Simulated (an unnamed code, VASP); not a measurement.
## One calculation of PtCl, two programs

Contents of INCAR:

```
SYSTEM = PtCl
  PREC = Accurate
  ENCUT = 500
  EDIFF = 1E-7
  ISMEAR = 0
  SIGMA = 0.2144
  LREAL = .FALSE.
  LASPH = .TRUE.
  NELM = 120
  ALGO = Normal
  ISIF = 3
  LWAVE = .FALSE.
  LCHARG = .FALSE.
  GGA = PE
  IBRION = 2
  NSW = 60
  EDIFFG = -0.01
  GGA_COMPAT = .FALSE.
  NELMIN = 4
```

Contents of KPOINTS:

```
regular mesh
0
G
  5 5 5
  0 0 0
```

File POSCAR:

```
PtCl
1.0
    0.0000000000      2.9942320000      2.9942320000
    2.9942320000      0.0000000000      2.9942320000
    2.9942320000      2.9942320000      0.0000000000
Pt Cl
1 1
Direct
    0.0000000000      0.0000000000      0.0000000000
    0.5000000000      0.5000000000      0.5000000000
```

Input for the unnamed code:

```yaml
crystal:
  lattice:
    - [0.0, 2.994232, 2.994232]
    - [2.994232, 0.0, 2.994232]
    - [2.994232, 2.994232, 0.0]
  atoms:
    - { symbol: Pt, position: [0.0, 0.0, 0.0] }
    - { symbol: Cl, position: [0.5, 0.5, 0.5] }
  symmetry: { tolerance: 0.0003 }
kpoints:
  mp_grid: { grid: [5, 5, 5], shift: [0, 0, 0] }
magnetization:
  spin_polarized: false
scf:
  occupations: { method: gaussian, width: 0.2144 }
  eigensolver: { kind: davidson }
hamiltonian:
  pseudopotentials: { kind: paw }
  xc: pbe
basis:
  ecutwfc: 420
output:
  forces: true
  stress: true
  eigenvalues: true
relax:
  max_steps: 40
  cell: {}
```

Alike in both runs: task relaxation of cell and atoms; functional PBE; k mesh 5 × 5 × 5; occupations gaussian, width 0.2144 eV; no spin polarisation.

```csv
,VASP,unnamed code
version,VASP 6.6.1,unnamed code
potentials or method,"VASP PAW PBE potentials, release 64 (Pt, Cl), cutoff 500 eV",PAW plane waves
valence electrons in the cell,17,25
```

|  | VASP | unnamed code | unnamed code less VASP |
| --- | --- | --- | --- |
| gap on the k mesh at the Fermi level, each at its own relaxed structure (eV) | none | none | - |
| relaxed volume (Å³/atom) | 18.16 | 18.14 | -0.012 |
| relaxed cell length with the largest relative difference (Å) | 3.717 | 3.716 | -0.0008 |

A gap of «none» marks a metal or a gap that the smearing closes. VASP's potentials hold 17 valence electrons a cell and the unnamed code's 25, so a difference there can come from the potentials and not from the codes.

The k mesh is coarse, so the values compare programs but aren't converged. Spin-orbit coupling is off throughout. Noted on VASP's run: the volume moved by over 15 %.

How long it took:

|  | unnamed code | VASP |
| --- | --- | --- |
| wall time | 5.1 s | not given |
| run on | 1 thread | 1 core |
| processor | Arm Neoverse V2 | Intel Xeon Platinum 8375C (Ice Lake) |
| launch command | `dft run input.yaml --threads 1 --pin off --max-ram 2560MiB --backend cpu --events-out ev --progress --plain --runs-dir out` | `mpirun -np 1 vasp_std > vasp.out` |

Each run was timed once on a host shared with other jobs, which can slow it. The unnamed code's time covers its whole relaxation, of 7 steps. The unnamed code was a development build.
